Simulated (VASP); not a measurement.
# ZrC (Fm-3m) in VASP: relaxation of cell and atoms with PBEsol

Aim: the relaxation of cell and atoms of ZrC with PBEsol.

Program: VASP 6.6.1. These are calculated values, not measurements. Logs are shortened: lines on timing, memory, paths and dates and some standing lists are left out, and cuts for length are marked.

### 1 The cell of the first run

Symmetry: Fm-3m, No. 225, cubic system. The conventional cell has a = 4.730 Å, b = 4.730 Å, c = 4.730 Å, α = 90.00°, β = 90.00°, γ = 90.00°. Within 3.1 Å of Zr (site symmetry m-3m) lie 6 C at 2.37 Å. C (site symmetry m-3m) has 6 Zr at 2.37 Å within 3.1 Å.

### 2 Relaxation of cell and atoms, PBEsol

File INCAR:

```
  ALGO = Normal
  EDIFF = 1E-7
  EDIFFG = -0.002
  ENCUT = 600
  GGA = PS
  GGA_COMPAT = False
  IBRION = 2
  ISIF = 3
  ISMEAR = -1
  LASPH = True
  LCHARG = False
  LREAL = False
  LWAVE = False
  NELM = 120
  NELMIN = 4
  NSW = 100
  PREC = Accurate
  SIGMA = 0.1
```

File KPOINTS:

```
k-points
0
Gamma
  12 12 12
```

File POSCAR:

```
ZrC
1.0
    2.3650000000      2.3650000000      0.0000000000
   -2.3650000000      2.3650000000      0.0000000000
    0.0000000000      2.3650000000      2.3650000000
Zr C
1 1
Direct
    0.5000000000      0.5000000000      0.0000000000
    0.0000000000      0.0000000000      0.0000000000
```

Potentials or basis: VASP PAW PBE potentials, release 64 (Zr_sv, C).

Launch:

```console
$ cat potpaw_PBE.64/Zr_sv/POTCAR potpaw_PBE.64/C/POTCAR > POTCAR
$ mpirun -np 1 vasp_std > vasp.out
```

OUTCAR:

```text
EDIFF = 1E-7
   EDIFFG = -0.002
   ENCUT = 600
   GGA = PS
   IBRION = 2
   ISIF = 3
   ISMEAR = -1
   LASPH = True
   LREAL = False
   NELM = 120
   NELMIN = 4
   NSW = 100
   PREC = Accurate

 ion  position               nearest neighbor table
   1  0.500  0.500  0.000-   2 2.37   2 2.37   2 2.37   2 2.37   2 2.37   2 2.37
   2  0.000  0.000  0.000-   1 2.37   1 2.37   1 2.37   1 2.37   1 2.37   1 2.37

  LATTYP: Found a face centered cubic cell.
 ALAT       =     4.7300000000

  Lattice vectors:

 A1 = (   0.0000000000,   2.3650000000,   2.3650000000)
 A2 = (   2.3650000000,   0.0000000000,   2.3650000000)
 A3 = (   2.3650000000,   2.3650000000,   0.0000000000)

Analysis of symmetry for initial positions (statically):
=====================================================================
 Subroutine PRICEL returns:
 Original cell was already a primitive cell.

 Routine SETGRP: Setting up the symmetry group for a
 face centered cubic supercell.

 Subroutine GETGRP returns: Found 48 space group operations
 (whereof 48 operations were pure point group operations)
 out of a pool of 48 trial point group operations.

The static configuration has the point symmetry O_h .

Analysis of symmetry for dynamics (positions and initial velocities):
=====================================================================
 Subroutine PRICEL returns:
 Original cell was already a primitive cell.

 Routine SETGRP: Setting up the symmetry group for a
 face centered cubic supercell.

 Subroutine GETGRP returns: Found 48 space group operations
 (whereof 48 operations were pure point group operations)
 out of a pool of 48 trial point group operations.

The dynamic configuration has the point symmetry O_h .

 Subroutine INISYM returns: Found 48 space group operations
 (whereof 48 operations are pure point group operations),
 and found     1 'primitive' translations

----------------------------------------------------------------------------------------

                                     Primitive cell

  volume of cell :      26.4560

  direct lattice vectors                    reciprocal lattice vectors
     2.365000000  2.365000000  0.000000000     0.211416490  0.211416490 -0.211416490
    -2.365000000  2.365000000  0.000000000    -0.211416490  0.211416490 -0.211416490
     0.000000000  2.365000000  2.365000000     0.000000000  0.000000000  0.422832981

  length of vectors
     3.344615075  3.344615075  3.344615075     0.366184103  0.366184103  0.422832981

  position of ions in fractional coordinates (direct lattice)
     0.500000000  0.500000000  0.000000000
     0.000000000  0.000000000  0.000000000

  ion indices of the primitive-cell ions
   primitive index   ion index
                 1           1
                 2           2

----------------------------------------------------------------------------------------

 KPOINTS: k-points

Automatic generation of k-mesh.
 Grid dimensions read from file:
 generate k-points for:   12   12   12

 Generating k-lattice:

  Cartesian coordinates                     Fractional coordinates (reciprocal lattice)
     0.017618041  0.017618041 -0.017618041     0.083333333  0.000000000  0.000000000
    -0.017618041  0.017618041 -0.017618041     0.000000000  0.083333333  0.000000000
     0.000000000  0.000000000  0.035236082     0.000000000  0.000000000  0.083333333

  Length of vectors
     0.030515342  0.030515342  0.035236082

  Shift w.r.t. Gamma in fractional coordinates (k-lattice)
     0.000000000  0.000000000  0.000000000

 Subroutine IBZKPT returns following result:
 ===========================================

 Found     72 irreducible k-points:

 Following reciprocal coordinates:
            Coordinates               Weight
  0.000000  0.000000  0.000000      1.000000
  0.083333  0.000000  0.000000      8.000000
  0.166667  0.000000  0.000000      8.000000
  0.250000  0.000000  0.000000      8.000000
  0.333333  0.000000  0.000000      8.000000
  0.416667  0.000000  0.000000      8.000000
[... 16 lines left out ...]
  0.500000  0.166667  0.000000     24.000000
 -0.416667  0.166667  0.000000     24.000000
 [... further k-points ...]
   k-points           NKPTS =     72   k-points in BZ     NKDIM =     72   number of bands    NBANDS=     12
   number of dos      NEDOS =    301   number of ions     NIONS =      2
   total plane-waves  NPLWV =  21952
   dimension x,y,z NGX =    28 NGY =   28 NGZ =   28
   dimension x,y,z NGXF=    56 NGYF=   56 NGZF=   56
   ions per type =               1   1
   NGX,Y,Z   is equivalent  to a cutoff of  13.92, 13.92, 13.92 a.u.
   NGXF,Y,Z  is equivalent  to a cutoff of  27.84, 27.84, 27.84 a.u.
 SYSTEM =  unknown system
   PREC   = accura    normal or accurate (medium, high low for compatibility)
   ISTART =      0    job   : 0-new  1-cont  2-samecut
   ICHARG =      2    charge: 1-file 2-atom 10-const
   ISPIN  =      1    spin polarized calculation?
   LNONCOLLINEAR =      F non collinear calculations
   LSORBIT =      F    spin-orbit coupling
   LASPH  =      T    aspherical Exc in radial PAW
   ENCUT  =  600.0 eV  44.10 Ry    6.64 a.u.   6.68  6.68  6.68*2*pi/ulx,y,z
   NELM   =    120;   NELMIN=  4; NELMDL= -5     # of ELM steps
   EDIFF  = 0.1E-06   stopping-criterion for ELM
   LREAL  =      F    real-space projection
   EDIFFG = -.2E-02   stopping-criterion for IOM
   NSW    =    100    number of steps for IOM
   IBRION =      2    ionic relax: 0-MD 1-quasi-New 2-CG
   NFREE  =      1    steps in history (QN), initial steepest desc. (CG)
   ISIF   =      3    stress and relaxation
   ISYM   =      2    0-nonsym 1-usesym 2-fastsym
   POTIM  = 0.5000    time-step for ionic-motion
   TEBEG  =    0.0;   TEEND  =   0.0 temperature during run
   PSTRESS=    0.0 pullay stress
   NELECT =      16.0000    total number of electrons
   NUPDOWN=      -1.0000    fix difference up-down
   EMIN   =  10.00;   EMAX   =-10.00  energy-range for DOS
   EFERMI =   0.00;   METHOD = LEGACY
   ISMEAR =    -1;   SIGMA  =   0.10  broadening in eV -4-tet -1-fermi 0-gaus
   EFERMI_NEDOS =   21; number of points for ismear=-14 and -15
   IALGO  =     38    algorithm
   IMIX   =      4    mixing-type and parameters
     AMIX     =   0.40;   BMIX     =  1.00
     AMIX_MAG =   1.60;   BMIX_MAG =  1.00
  volume/ion in A,a.u.               =      13.23        89.27
  Fermi-wavevector in a.u.,A,eV,Ry     =   1.384439  2.616209 26.077880  1.916670
  Thomas-Fermi vector in A             =   2.508943
   LORBIT       =      0    0 simple, 1 ext, 2 COOP (PROOUT), +10 PAW based schemes
   GGA     = PS    functional components
   LHFCALC =     F    Hartree Fock is set to
   AEXX    =    0.0000 exact exchange contribution
   IVDW    =     0    specifies the selected vdW correction
   LEPSILON=     F    determine dielectric tensor
   LRPA    =     F    only Hartree local field effects (RPA)
 conjugate gradient relaxation of ions
 non-spin polarized calculation
  energy-cutoff  :      600.00
  volume of cell :       26.46
 maximum number of plane-waves:       903
   NGX = 13   NGY = 13   NGZ = 13

--------------------------------------- Ionic step        1  -------------------------------------------

 number of electron      16.0000000 magnetization

 Free energy of the ion-electron system (eV)
  ---------------------------------------------------
  ext. energy  EPLUGINS =         0.00000000
  ---------------------------------------------------
  free energy    TOTEN  =       -20.55364995 eV

  energy without entropy =      -20.54270241  energy(sigma->0) =      -20.54817618

------------------------ aborting loop because EDIFF is reached ----------------------------------------

  FORCE on cell =-STRESS in cart. coord.  units (eV):
  Direction    XX          YY          ZZ          XY          YZ          ZX
  --------------------------------------------------------------------------------------
  -------------------------------------------------------------------------------------
  Total       -1.3525891     -1.3525891     -1.3525891      0.0000000      0.0000000     -0.0000000
  in kB      -81.9130391    -81.9130391    -81.9130391      0.0000000      0.0000000     -0.0000000
  external PRESSURE =     -81.9130391 kB  Pullay stress =       0.0000000 kB

 VOLUME and BASIS-vectors are now :
 -----------------------------------------------------------------------------
  energy-cutoff  :      600.00
  volume of cell :       26.46
      direct lattice vectors                 reciprocal lattice vectors
     2.365000000  2.365000000  0.000000000     0.211416490  0.211416490 -0.211416490
    -2.365000000  2.365000000  0.000000000    -0.211416490  0.211416490 -0.211416490
     0.000000000  2.365000000  2.365000000     0.000000000  0.000000000  0.422832981

 POSITION                                       TOTAL-FORCE (eV/Angst)
 -----------------------------------------------------------------------------------
      0.00000      2.36500      0.00000        -0.000000      0.000000      0.000000
      0.00000      0.00000      0.00000         0.000000      0.000000      0.000000
 -----------------------------------------------------------------------------------
    total drift:                               -0.000000      0.000000     -0.000000

  FREE ENERGIE OF THE ION-ELECTRON SYSTEM (eV)
  ---------------------------------------------------
  free  energy   TOTEN  =       -20.5536499494 eV

  energy  without entropy=      -20.5427024120  energy(sigma->0) =      -20.54817618

--------------------------------------- Ionic step        2  -------------------------------------------

 number of electron      16.0000000 magnetization

 E-fermi :  10.4656     XC(G=0): -12.6825

 val. band max:       10.4407802165   @ k =  -0.1667   0.1667   0.0000
 cond. band min:      10.4864561066   @ k =  -0.4167   0.4167   0.0000
 fundamental gap:      0.0456758901
 Fermi energy:        10.4656025496

 k-point     1 :       0.0000    0.0000    0.0000
  band No.  band energies     occupation
      1     -37.2250      2.00000
      2     -14.9009      2.00000
      3     -14.9009      2.00000
      4     -14.9009      2.00000
      5      -1.1056      2.00000
      6      11.4185      0.00015
      7      11.4185      0.00015
      8      11.4185      0.00015
      9      11.5238      0.00005
     10      11.5238      0.00005
     11      11.5238      0.00005
     12      13.4870      0.00000

 k-point     2 :       0.0833    0.0000    0.0000
  band No.  band energies     occupation
      1     -37.2152      2.00000
      2     -14.9864      2.00000
      3     -14.9078      2.00000
      4     -14.9078      2.00000
      5      -0.9225      2.00000
      6      10.2822      1.72459
      7      10.5460      0.61829
      8      10.5460      0.61829
      9      11.8575      0.00000
     10      11.8575      0.00000
     11      12.3054      0.00000
     12      14.3902      0.00000
[... 388 lines left out ...]
 POSITION                                       TOTAL-FORCE (eV/Angst)
 -----------------------------------------------------------------------------------
      0.00000      2.33613      0.00000         0.000000     -0.000000      0.000000
      0.00000      2.33613      2.33613        -0.000000      0.000000      0.000000
 -----------------------------------------------------------------------------------
    total drift:                               -0.000000      0.000000     -0.000000

  FREE ENERGIE OF THE ION-ELECTRON SYSTEM (eV)
  ---------------------------------------------------
  free  energy   TOTEN  =       -20.5793727896 eV

  energy  without entropy=      -20.5684777713  energy(sigma->0) =      -20.57392528

--------------------------------------- Ionic step        4  -------------------------------------------

 number of electron      16.0000000 magnetization

 Free energy of the ion-electron system (eV)
  ---------------------------------------------------
  ext. energy  EPLUGINS =         0.00000000
  ---------------------------------------------------
  free energy    TOTEN  =       -20.57938119 eV

  energy without entropy =      -20.56848721  energy(sigma->0) =      -20.57393420

 E-fermi :   9.7199     XC(G=0): -12.3727

 val. band max:        9.6855683829   @ k =  -0.4167   0.4167   0.0000
 cond. band min:       9.7796415959   @ k =  -0.1667   0.1667   0.0000
 fundamental gap:      0.0940732131
 Fermi energy:         9.7199478628

 k-point     1 :       0.0000    0.0000    0.0000
  band No.  band energies     occupation
      1     -38.1932      2.00000
      2     -15.9217      2.00000
      3     -15.9217      2.00000
      4     -15.9217      2.00000
      5      -1.6381      2.00000
      6      10.6652      0.00016
      7      10.6652      0.00016
      8      10.6652      0.00016
      9      10.7722      0.00005
     10      10.7722      0.00005
     11      10.7722      0.00005
     12      12.5690      0.00000

 k-point     2 :       0.0833    0.0000    0.0000
  band No.  band energies     occupation
      1     -38.1858      2.00000
      2     -15.9892      2.00000
      3     -15.9275      2.00000
      4     -15.9275      2.00000
      5      -1.4736      2.00000
      6       9.5771      1.61328
      7       9.8382      0.46937
      8       9.8382      0.46937
      9      11.0836      0.00000
     10      11.0836      0.00000
     11      11.5053      0.00000
     12      13.4215      0.00000
[... 352 lines left out ...]
 POSITION                                       TOTAL-FORCE (eV/Angst)
 -----------------------------------------------------------------------------------
      0.00000      2.33556      0.00000         0.000000      0.000000      0.000000
     -2.33556      2.33556      0.00000        -0.000000      0.000000      0.000000
 -----------------------------------------------------------------------------------
    total drift:                               -0.000000      0.000000     -0.000000

  FREE ENERGIE OF THE ION-ELECTRON SYSTEM (eV)
  ---------------------------------------------------
  free  energy   TOTEN  =       -20.5793811855 eV

  energy  without entropy=      -20.5684872106  energy(sigma->0) =      -20.57393420

 reached required accuracy - stopping structural energy minimisation
```

It took 81 s on 1 thread of Intel Xeon (Emerald Rapids), shared host; peak memory 0.19 GiB.

Results:

```yaml
Free_energy: -20.5794 eV
Relaxed_volume: 12.74 Å³/atom
Relaxed_cell: a = 3.303 Å, b = 3.303 Å, c = 3.303 Å, α = 60.00°, β = 60.00°, γ = 90.00°
Space_group_after_relaxing_to_0.1_Å: Fm-3m (No. 225)
Energy_gained_by_relaxing: 12.9 meV/atom
Ionic_steps: 4
Pressure_after_relaxing: 0.0 GPa
Band_gap_on_the_k_mesh: zero (bands 8 and 9 overlap by 1.33 eV)
```

The path:
| step | energy change (eV) | largest force (eV/Å) | pressure (GPa) | volume (Å³) |
| --- | --- | --- | --- | --- |
| 1 | 0.0000 | 0.0000 | -8.19 | 26.46 |
| 2 | 0.0494 | 0.0000 | 16.55 | 23.95 |
| 3 | -0.0257 | 0.0000 | -0.16 | 25.50 |
| 4 | -0.0257 | 0.0000 | 0.01 | 25.48 |

Final structure:
```
CELL_PARAMETERS angstrom
2.33556 2.33556 0.00000
-2.33556 2.33556 0.00000
0.00000 2.33556 2.33556
ATOMIC_POSITIONS crystal
Zr 0.50000 0.50000 0.00000
C 0.00000 0.00000 0.00000
```

Caveat: the PAW data sets were made with another functional, which shifts forces and pressure a little.

The gap in the log of VASP goes by the Fermi energy; the results here count the filled bands.